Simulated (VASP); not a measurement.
**Be5Te2: single point with PBE**

Be5Te2:

```
CELL_PARAMETERS angstrom
3.72421 0.00000 0.00000
0.00000 3.72421 0.00000
0.00000 0.00000 8.70627
ATOMIC_POSITIONS crystal
Be 0.50000 0.50000 0.61908
Be 0.50000 0.50000 0.38092
Be 0.00000 0.00000 0.61393
Be 0.00000 0.00000 0.38607
Be 0.00000 0.00000 0.00000
Te 0.00000 0.50000 0.18630
Te 0.50000 0.00000 0.81370
```

| Quantity | Value |
| --- | --- |
| Program | VASP 6.6.1 |
| Task | single point |
| Functional | PBE |
| Potentials or basis | VASP PAW PBE potentials, release 64 (Be, Te) |
| Cutoff | 600 eV |
| k mesh | 4 × 4 × 2 |
| Occupations | gaussian, width 0.2 eV |
| Spin | no spin polarisation |
| Dipole correction | no |
| Further INCAR settings | ALGO = Normal; EDIFF = 1e-06; NBANDS = 20 |

The pressure is -0.2 GPa. The largest force is 0.043 eV/Å and the band gap on the k mesh is zero (bands 11 and 12 overlap by 2.90 eV).

Forces in eV/Å, atoms in the order of the input:
```
Be   0.000  0.000 -0.031
Be   0.000  0.000  0.031
Be   0.000  0.000 -0.043
Be   0.000  0.000  0.043
Be   0.000  0.000  0.000
Te   0.000  0.000  0.011
Te   0.000  0.000 -0.011
```

Levels at points of the mesh, in eV from the Fermi level:
```tsv
k point	band 9	band 10	band 11	band 12	band 13	band 14
(0.00, 0.00, 0.00)	-2.30	0.40	0.40	0.87	1.11	1.97
(0.50, 0.00, 0.00)	-2.39	-1.67	-0.77	0.22	2.15	2.19
(0.50, 0.50, 0.00)	-2.59	-2.47	-2.47	-1.93	0.33	1.15
(0.00, 0.00, 0.50)	-2.63	0.40	0.96	1.46	1.46	1.47
(0.50, 0.00, 0.50)	-2.45	-1.67	0.58	1.85	1.89	2.03
(0.50, 0.50, 0.50)	-2.20	-2.06	-2.06	-1.69	-0.81	0.37
```

It took 37 s on 1 thread of Intel(R) Xeon(R) Processor (Emerald Rapids), on a shared host, peak memory 0.25 GiB.

Caveat: the k points lie up to 0.42 Å⁻¹ apart, too coarse for converged energies and pressures of a metal; spin-orbit coupling is left out, which moves the levels of the heavy elements.
